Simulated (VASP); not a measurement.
# Be2TeF (P3m1) in VASP: further runs

Runs on Be2TeF. Level: PBE. Tasks: single point, relaxation of cell and atoms.

Program: VASP 6.6.1. These are calculated values, not measurements. Logs are shortened: lines on timing, memory, paths and dates and some standing lists are left out, and cuts for length are marked.

## Step 1: The cell of the first run

Symmetry: P3m1, No. 156, trigonal system. The conventional cell has a = 4.032 Å, b = 4.032 Å, c = 5.308 Å, α = 90.00°, β = 90.00°, γ = 120.00°. Be (site symmetry 3m) has 3 F at 2.35 Å and 2 Te at 2.59 to 2.72 Å and 3 Be at 2.98 Å within 3.1 Å. Be (site symmetry 3m) has 1 F at 1.54 Å within 2.1 Å. Within 3.3 Å of Te (site symmetry 3m) lie 5 Be at 2.48 to 2.72 Å. F (site symmetry 3m) has 1 Be at 1.54 Å within 2.1 Å.

## Step 2: Single point, PBE

INCAR reads:

```
SYSTEM = Be2TeF
ALGO     = Normal         ! electronic algorithm
EDIFF    = 1E-7           ! SCF threshold, eV
ENCUT    = 520            ! plane-wave cutoff, eV
GGA      = PE             ! functional
ISIF     = 2              ! what is computed and relaxed
ISMEAR   = 0              ! smearing method
LASPH    = .TRUE.         ! aspherical terms in the spheres
LCHARG   = .FALSE.        ! write CHGCAR
LREAL    = .FALSE.        ! projectors in reciprocal space
LWAVE    = .FALSE.        ! write WAVECAR
NBANDS   = 16             ! bands
NELM     = 100            ! most SCF steps
PREC     = Accurate       ! precision mode
SIGMA    = 0.1            ! smearing width, eV
```

KPOINTS reads:

```
k-points
0
G
  15 15 10
  0 0 0
```

POSCAR reads:

```
Be2TeF
1.0
    4.0317387297      0.0000000000      0.0000000000
   -2.0158693648      3.4915881613      0.0000000000
    0.0000000000      0.0000000000      5.3084306142
Be Te F
2 1 1
Direct
    0.0000000000      0.0000000000      0.4250719869
    0.3333333333      0.6666666667      0.7743157245
    0.0000000000      0.0000000000      0.9373267893
    0.3333333333      0.6666666667      0.4840043893
```

Potentials or basis: VASP PAW PBE potentials, release 64 (Be, Te, F).

Started as:

```bash
$ cat potpaw_PBE.64/Be/POTCAR potpaw_PBE.64/Te/POTCAR potpaw_PBE.64/F/POTCAR > POTCAR
$ mpirun -np 1 vasp_std > vasp.out
```

OUTCAR:

```text
SYSTEM = Be2TeF
   EDIFF = 1E-7
   ENCUT = 520
   GGA = PE
   ISIF = 2
   ISMEAR = 0
   LASPH = .TRUE.
   LREAL = .FALSE.
   NELM = 100
   PREC = Accurate

 ion  position               nearest neighbor table
   1  0.000  0.000  0.425-   3 2.59   3 2.72
   2  0.333  0.667  0.774-   4 1.54   3 2.48   3 2.48   3 2.48
   3  0.000  0.000  0.937-   2 2.48   2 2.48   2 2.48   1 2.59   1 2.72
   4  0.333  0.667  0.484-   2 1.54

  LATTYP: Found a hexagonal cell.
 ALAT       =     4.0317387297
 C/A-ratio  =     1.3166603716

  Lattice vectors:

 A1 = (   4.0317387297,   0.0000000000,   0.0000000000)
 A2 = (  -2.0158693648,   3.4915881613,   0.0000000000)
 A3 = (   0.0000000000,   0.0000000000,   5.3084306142)

Analysis of symmetry for initial positions (statically):
=====================================================================
 Subroutine PRICEL returns:
 Original cell was already a primitive cell.

 Routine SETGRP: Setting up the symmetry group for a
 hexagonal supercell.

 Subroutine GETGRP returns: Found  6 space group operations
 (whereof  6 operations were pure point group operations)
 out of a pool of 24 trial point group operations.

The static configuration has the point symmetry C_3v.

Analysis of symmetry for dynamics (positions and initial velocities):
=====================================================================
 Subroutine PRICEL returns:
 Original cell was already a primitive cell.

 Routine SETGRP: Setting up the symmetry group for a
 hexagonal supercell.

 Subroutine GETGRP returns: Found  6 space group operations
 (whereof  6 operations were pure point group operations)
 out of a pool of 24 trial point group operations.

The dynamic configuration has the point symmetry C_3v.

 Subroutine INISYM returns: Found  6 space group operations
 (whereof  6 operations are pure point group operations),
 and found     1 'primitive' translations

----------------------------------------------------------------------------------------

                                     Primitive cell

  volume of cell :      74.7277

  direct lattice vectors                    reciprocal lattice vectors
     4.031738730  0.000000000  0.000000000     0.248031945  0.143201310  0.000000000
    -2.015869365  3.491588161  0.000000000     0.000000000  0.286402621  0.000000000
     0.000000000  0.000000000  5.308430614     0.000000000  0.000000000  0.188379593

  length of vectors
     4.031738730  4.031738730  5.308430614     0.286402621  0.286402621  0.188379593

  position of ions in fractional coordinates (direct lattice)
     0.000000000  0.000000000  0.425071987
     0.333333333  0.666666667  0.774315724
     0.000000000  0.000000000  0.937326789
     0.333333333  0.666666667  0.484004389

  ion indices of the primitive-cell ions
   primitive index   ion index
                 1           1
                 2           2
                 3           3
                 4           4

----------------------------------------------------------------------------------------

 KPOINTS: k-points

Automatic generation of k-mesh.
 Grid dimensions read from file:
 generate k-points for:   15   15   10

 Generating k-lattice:

  Cartesian coordinates                     Fractional coordinates (reciprocal lattice)
     0.016535463  0.009546754  0.000000000     0.066666667  0.000000000  0.000000000
     0.000000000  0.019093508  0.000000000     0.000000000  0.066666667  0.000000000
     0.000000000  0.000000000  0.018837959     0.000000000  0.000000000  0.100000000

  Length of vectors
     0.019093508  0.019093508  0.018837959

  Shift w.r.t. Gamma in fractional coordinates (k-lattice)
     0.000000000  0.000000000  0.000000000

 Subroutine IBZKPT returns following result:
 ===========================================

 Found    238 irreducible k-points:

 Following reciprocal coordinates:
            Coordinates               Weight
  0.000000  0.000000  0.000000      1.000000
  0.066667 -0.000000  0.000000      6.000000
  0.133333 -0.000000  0.000000      6.000000
  0.200000 -0.000000  0.000000      6.000000
  0.266667 -0.000000  0.000000      6.000000
  0.333333 -0.000000  0.000000      6.000000
[... 16 lines left out ...]
  0.333333  0.200000  0.000000     12.000000
  0.400000  0.200000  0.000000      6.000000
 [... further k-points ...]
   k-points           NKPTS =    238   k-points in BZ     NKDIM =    238   number of bands    NBANDS=     16
   number of dos      NEDOS =    301   number of ions     NIONS =      4
   total plane-waves  NPLWV =  36000
   dimension x,y,z NGX =    30 NGY =   30 NGZ =   40
   dimension x,y,z NGXF=    60 NGYF=   60 NGZF=   80
   ions per type =               2   1   1
   NGX,Y,Z   is equivalent  to a cutoff of  12.37, 12.37, 12.53 a.u.
   NGXF,Y,Z  is equivalent  to a cutoff of  24.74, 24.74, 25.05 a.u.
 SYSTEM =  Be2TeF
   PREC   = accura    normal or accurate (medium, high low for compatibility)
   ISTART =      0    job   : 0-new  1-cont  2-samecut
   ICHARG =      2    charge: 1-file 2-atom 10-const
   ISPIN  =      1    spin polarized calculation?
   LNONCOLLINEAR =      F non collinear calculations
   LSORBIT =      F    spin-orbit coupling
   LASPH  =      T    aspherical Exc in radial PAW
   ENCUT  =  520.0 eV  38.22 Ry    6.18 a.u.   7.50  7.50  9.87*2*pi/ulx,y,z
   NELM   =    100;   NELMIN=  2; NELMDL= -5     # of ELM steps
   EDIFF  = 0.1E-06   stopping-criterion for ELM
   LREAL  =      F    real-space projection
   EDIFFG = 0.1E-05   stopping-criterion for IOM
   NSW    =      0    number of steps for IOM
   IBRION =     -1    ionic relax: 0-MD 1-quasi-New 2-CG
   NFREE  =      0    steps in history (QN), initial steepest desc. (CG)
   ISIF   =      2    stress and relaxation
   ISYM   =      2    0-nonsym 1-usesym 2-fastsym
   POTIM  = 0.5000    time-step for ionic-motion
   TEBEG  =    0.0;   TEEND  =   0.0 temperature during run
   PSTRESS=    0.0 pullay stress
   NELECT =      17.0000    total number of electrons
   NUPDOWN=      -1.0000    fix difference up-down
   EMIN   =  10.00;   EMAX   =-10.00  energy-range for DOS
   EFERMI =   0.00;   METHOD = LEGACY
   ISMEAR =     0;   SIGMA  =   0.10  broadening in eV -4-tet -1-fermi 0-gaus
   EFERMI_NEDOS =   21; number of points for ismear=-14 and -15
   IALGO  =     38    algorithm
   IMIX   =      4    mixing-type and parameters
     AMIX     =   0.40;   BMIX     =  1.00
     AMIX_MAG =   1.60;   BMIX_MAG =  1.00
  volume/ion in A,a.u.               =      18.68       126.07
  Fermi-wavevector in a.u.,A,eV,Ry     =   0.999380  1.888554 13.588958  0.998760
  Thomas-Fermi vector in A             =   2.131666
   LORBIT       =      0    0 simple, 1 ext, 2 COOP (PROOUT), +10 PAW based schemes
   GGA     = PE    functional components
   LHFCALC =     F    Hartree Fock is set to
   AEXX    =    0.0000 exact exchange contribution
   IVDW    =     0    specifies the selected vdW correction
   LEPSILON=     F    determine dielectric tensor
   LRPA    =     F    only Hartree local field effects (RPA)
 non-spin polarized calculation
 Gauss-broadening in eV      SIGMA  =   0.10
  energy-cutoff  :      520.00
  volume of cell :       74.73
 maximum number of plane-waves:      2035
 NGX is ok and might be reduce to    30
   NGX = 15   NGY = 15   NGZ = 19

 number of electron      17.0000011 magnetization

 Free energy of the ion-electron system (eV)
  ---------------------------------------------------
  ext. energy  EPLUGINS =         0.00000000
  ---------------------------------------------------
  free energy    TOTEN  =       -14.71024107 eV

  energy without entropy =      -14.70348392  energy(sigma->0) =      -14.70686250

 E-fermi :   5.1001     XC(G=0):  -8.6320

 val. band max:        5.0863293925   @ k =   0.4000   0.2000   0.1000
 cond. band min:       5.1071562546   @ k =   0.3333   0.3333   0.0000
 fundamental gap:      0.0208268621
 Fermi energy:         5.1000587663

 k-point     1 :       0.0000    0.0000    0.0000
  band No.  band energies     occupation
      1     -21.1201      2.00000
      2      -8.2034      2.00000
      3      -3.6597      2.00000
      4      -2.4315      2.00000
      5      -2.4315      2.00000
      6       0.3267      2.00000
[... 8 lines left out ...]
     15      11.6087      0.00000
     16      11.7859      0.00000

 k-point     2 :       0.0667   -0.0000    0.0000
  band No.  band energies     occupation
      1     -21.1193      2.00000
      2      -8.1759      2.00000
      3      -3.6485      2.00000
      4      -2.4568      2.00000
      5      -2.4408      2.00000
      6       0.3331      2.00000
[... 8 lines left out ...]
     15      11.3578      0.00000
     16      11.8467      0.00000

 k-point     3 :       0.1333   -0.0000    0.0000
  band No.  band energies     occupation
      1     -21.1167      2.00000
      2      -8.0959      2.00000
      3      -3.6170      2.00000
      4      -2.5255      2.00000
      5      -2.4669      2.00000
      6       0.3496      2.00000
[... 8 lines left out ...]
     15      10.7295      0.00000
     16      12.0597      0.00000

 k-point     4 :       0.2000   -0.0000    0.0000
  band No.  band energies     occupation
      1     -21.1131      2.00000
      2      -7.9711      2.00000
      3      -3.5706      2.00000
      4      -2.6201      2.00000
      5      -2.5051      2.00000
      6       0.3699      2.00000
[... 8 lines left out ...]
     15      10.1342      0.00000
     16      12.2416      0.00000
[... 324 lines left out ...]
 k-point    22 :       0.2667    0.2000    0.0000
  band No.  band energies     occupation
      1     -21.1003      2.00000
      2      -7.4825      2.00000
      3      -3.4237      2.00000
      4      -2.8611      2.00000
      5      -2.6718      2.00000
      6      -0.5738      2.00000
[... 8 lines left out ...]
     15      10.0661      0.00000
     16      12.6849      0.00000

 k-point    23 :       0.3333    0.2000    0.0000
  band No.  band energies     occupation
      1     -21.0982      2.00000
      2      -7.3867      2.00000
      3      -3.4023      2.00000
      4      -2.9289      2.00000
      5      -2.6607      2.00000
      6      -0.8105      2.00000
[... 8 lines left out ...]
     15      10.8665      0.00000
     16      12.6135      0.00000

 k-point    24 :       0.4000    0.2000    0.0000
  band No.  band energies     occupation
      1     -21.0975      2.00000
      2      -7.3514      2.00000
      3      -3.3952      2.00000
      4      -2.9550      2.00000
      5      -2.6527      2.00000
      6      -0.8966      2.00000
[... 8 lines left out ...]
     15      11.4910      0.00000
     16      12.3578      0.00000

 [... further k-points ...]

------------------------ aborting loop because EDIFF is reached ----------------------------------------

  FORCE on cell =-STRESS in cart. coord.  units (eV):
  Direction    XX          YY          ZZ          XY          YZ          ZX
  --------------------------------------------------------------------------------------
  -------------------------------------------------------------------------------------
  Total       -0.0203991     -0.0203991      0.1192542     -0.0000000      0.0000000      0.0000000
  in kB       -0.4373602     -0.4373602      2.5568346     -0.0000000      0.0000000      0.0000000
  external PRESSURE =       0.5607047 kB  Pullay stress =       0.0000000 kB

 VOLUME and BASIS-vectors are now :
 -----------------------------------------------------------------------------
  energy-cutoff  :      520.00
  volume of cell :       74.73
      direct lattice vectors                 reciprocal lattice vectors
     4.031738730  0.000000000  0.000000000     0.248031945  0.143201310  0.000000000
    -2.015869365  3.491588161  0.000000000     0.000000000  0.286402621  0.000000000
     0.000000000  0.000000000  5.308430614     0.000000000  0.000000000  0.188379593

 POSITION                                       TOTAL-FORCE (eV/Angst)
 -----------------------------------------------------------------------------------
      0.00000      0.00000      2.25647        -0.000000     -0.000000     -0.003524
     -0.00000      2.32773      4.11040         0.000000      0.000000      0.072325
      0.00000      0.00000      4.97573         0.000000     -0.000000      0.013117
     -0.00000      2.32773      2.56930        -0.000000      0.000000     -0.081918
 -----------------------------------------------------------------------------------
    total drift:                                0.000000     -0.000000     -0.000389

  FREE ENERGIE OF THE ION-ELECTRON SYSTEM (eV)
  ---------------------------------------------------
  free  energy   TOTEN  =       -14.7102410725 eV

  energy  without entropy=      -14.7034839234  energy(sigma->0) =      -14.70686250
```

Wall time 3.8 min (1 thread of Intel Xeon Platinum 8259CL at 2.50GHz (Skylake/Cascade Lake), shared host); peak memory 0.41 GiB.

What came out:

```yaml
Free_energy: -14.7102 eV
Pressure: 0.1 GPa
Largest_force: 0.082 eV/Å
```

Forces on the atoms (eV/Å):
```
Be   0.000  0.000 -0.004
Be   0.000  0.000  0.072
Te   0.000  0.000  0.013
F    0.000  0.000 -0.082
```

Stress tensor (GPa, compression positive):
```
-0.04  0.00  0.00
 0.00 -0.04  0.00
 0.00  0.00  0.26
```

Caveat: spin-orbit coupling is left out, which moves the levels of the heavy elements; an odd number of electrons without spin polarisation forces a metal; a magnetic or distorted state may lie lower.

## Step 3: Relaxation of cell and atoms, PBE

This run uses another cell than the first one, of 18.31 Å³/atom, 0.980 times its volume.

INCAR reads:

```
ALGO     = Normal         # electronic algorithm
EDIFF    = 1E-7           # SCF threshold, eV
EDIFFG   = -0.01          # ionic threshold
ENCUT    = 600            # plane-wave cutoff, eV
GGA      = PE             # functional
IBRION   = 2              # ionic algorithm
ISIF     = 3              # what is computed and relaxed
ISMEAR   = 0              # smearing method
LASPH    = True           # aspherical terms in the spheres
LCHARG   = False          # write CHGCAR
LREAL    = False          # projectors in reciprocal space
LWAVE    = False          # write WAVECAR
NELM     = 100            # most SCF steps
NSW      = 100            # ionic steps
PREC     = Accurate       # precision mode
SIGMA    = 0.1            # smearing width, eV
```

KPOINTS reads:

```
k-points
0
Gamma
  15 15 10
```

POSCAR reads:

```
Be2TeF
1.0
    3.9768317615      0.0000000000      0.0000000000
   -1.9884158807      3.4440373320      0.0000000000
    0.0000000000      0.0000000000      5.3466014877
Be Te F
2 1 1
Direct
    0.0000000000      0.0000000000      0.4246484008
    0.3333333333      0.6666666667      0.7730715491
    0.0000000000      0.0000000000      0.9408694396
    0.3333333333      0.6666666667      0.4821295005
```

Potentials or basis: VASP PAW PBE potentials, release 64 (Be, Te, F).

Started as:

```bash
$ cat potpaw_PBE.64/Be/POTCAR potpaw_PBE.64/Te/POTCAR potpaw_PBE.64/F/POTCAR > POTCAR
$ mpirun -np 1 vasp_std > vasp.out
```

It took 11 min on 1 thread of Intel Xeon Platinum 8259CL at 2.50GHz (Skylake/Cascade Lake), shared host; peak memory 0.47 GiB.

Results (log left out):

- Free energy: -14.7118 eV
- Relaxed volume: 18.53 Å³/atom
- Relaxed cell: a = 4.016 Å, b = 4.016 Å, c = 5.305 Å, α = 90.00°, β = 90.00°, γ = 120.00°
- Space group after relaxing (to 0.05 Å): P3m1 (No. 156)
- Energy gained by relaxing: 0.9 meV/atom
- Ionic steps: 7
- Pressure after relaxing: 0.1 GPa
- Largest force after relaxing: 0.005 eV/Å

Forces in eV/Å, atoms in the order of the input:
```
Be   0.000  0.000 -0.003
Be   0.000  0.000 -0.003
Te   0.000  0.000  0.000
F    0.000  0.000  0.005
```

The path:
```
step  energy change (eV)  largest force (eV/Å)  pressure (GPa)  volume (Å³)
   1              0.0000                0.0469            0.25        73.23
   2             -0.0016                0.0349            0.10        73.53
   3             -0.0027                0.1045           -0.21        74.13
   4             -0.0032                0.0429            0.07        74.12
   5             -0.0033                0.0486            0.00        74.13
   6             -0.0034                0.0266            0.02        74.12
   7             -0.0035                0.0051            0.06        74.12
```

Final structure:
```
CELL_PARAMETERS angstrom
4.01650 0.00000 0.00000
-2.00825 3.47839 0.00000
0.00000 0.00000 5.30507
ATOMIC_POSITIONS crystal
Be 0.00000 0.00000 0.42572
Be 0.33333 0.66667 0.77430
Te 0.00000 0.00000 0.93868
F 0.33333 0.66667 0.48202
```

Levels at points of the mesh, in eV from the Fermi level:
```tsv
k point	band 7	band 8	band 9	band 10	band 11	band 12
(0.00, 0.00, 0.00)	-2.25	-2.25	-2.25	1.53	2.53	2.53
(0.00, 0.00, 0.50)	-2.22	-2.22	0.64	2.18	2.84	2.84
```

Caveat: spin-orbit coupling is left out, which moves the levels of the heavy elements; an odd number of electrons without spin polarisation forces a metal; a magnetic or distorted state may lie lower.

## Step 4: Single point, PBE

This run uses another cell than the first one, of 13.24 Å³/atom, 0.708 times its volume.

INCAR reads:

```
ALGO = Normal ; EDIFF = 1E-6
ENCUT = 520 ; GGA = PE
ISIF = 2 ; ISMEAR = 0
LASPH = T ; LCHARG = F
LREAL = F ; LWAVE = F
NBANDS = 16 ; NELM = 100
PREC = Accurate ; SIGMA = 0.1
```

KPOINTS reads:

```
k-points
0
Gamma
  6 6 4
```

POSCAR reads:

```
Be2TeF
1.0
    3.1600000000      0.0000000000      0.0000000000
   -1.5800000000      2.7366402800      0.0000000000
    0.0000000000      0.0000000000      6.1222492900
Be Te F
2 1 1
Direct
    0.0000000000      0.0000000000      0.3960962500
    0.3333333300      0.6666666700      0.7390621200
    0.0000000000      0.0000000000      0.0000000000
    0.3333333300      0.6666666700      0.4855605200
```

Started as:

```bash
$ cat potpaw_PBE.64/Be/POTCAR potpaw_PBE.64/Te/POTCAR potpaw_PBE.64/F/POTCAR > POTCAR
$ mpirun -np 1 vasp_std > vasp.out
```

Wall time 14 s (1 thread of Intel Xeon Platinum 8259CL at 2.50GHz (Skylake/Cascade Lake), shared host); peak memory 0.18 GiB.

Results (log left out):

```yaml
Free_energy: -12.5415 eV
Pressure: 18.3 GPa
Largest_force: 2.085 eV/Å
```

Forces in eV/Å, atoms in the order of the input:
```
Be   0.000  0.000 -0.399
Be   0.000  0.000  2.085
Te   0.000  0.000 -0.359
F    0.000  0.000 -1.328
```

Stress tensor (GPa, compression positive):
```
25.03  0.00  0.00
 0.00 25.03  0.00
 0.00  0.00  4.93
```

Levels at points of the mesh, in eV from the Fermi level:
```tsv
k point	band 4	band 5	band 6	band 7	band 8	band 9	band 10	band 11	band 12	band 13
(0.00, 0.00, 0.00)	-9.89	-9.89	-6.83	-3.32	2.42	2.42	3.43	5.23	5.23	5.48
(0.50, 0.00, 0.00)	-10.86	-10.32	-7.75	-5.04	-0.73	-0.18	0.99	1.54	4.19	4.72
(0.00, 0.00, 0.50)	-9.89	-9.89	-7.80	-1.21	0.33	2.41	2.41	5.49	5.49	6.14
(0.50, 0.00, 0.50)	-10.87	-10.32	-7.73	-4.61	-0.95	-0.83	0.79	3.15	3.97	4.21
```

Caveat: the k points lie up to 0.38 Å⁻¹ apart; spin-orbit coupling is left out, which moves the levels of the heavy elements; an odd number of electrons without spin polarisation forces a metal; a magnetic or distorted state may lie lower.

## Step 5: The runs side by side

```tsv
task	cell	k mesh	cutoff (eV)	gap on the mesh (eV)	pressure (GPa)	largest force (eV/Å)
single point	a = 4.032, b = 4.032, c = 5.308 Å, angles 90.0, 90.0, 120.0°, 4 atoms	15 × 15 × 10	520	none	0.1	0.08
relaxation of cell and atoms	relaxed from a = 3.977, b = 3.977, c = 5.347 Å, angles 90.0, 90.0, 120.0°, 4 atoms	15 × 15 × 10	600	none	0.1	0.01
single point	a = 3.160, b = 3.160, c = 6.122 Å, angles 90.0, 90.0, 120.0°, 4 atoms	6 × 6 × 4	520	none	18.3	2.09
```

Alike in all rows: level PBE; potentials or basis VASP PAW PBE potentials, release 64 (Be, Te, F); no spin polarisation; smearing gaussian 0.1 eV.

Caveats: some runs use coarse meshes; spin-orbit coupling is left out, which moves the levels of the heavy elements; an odd number of electrons without spin polarisation forces a metal; a magnetic or distorted state may lie lower.

Total energies depend on the potentials used, so only differences within one code and one set of settings carry meaning.
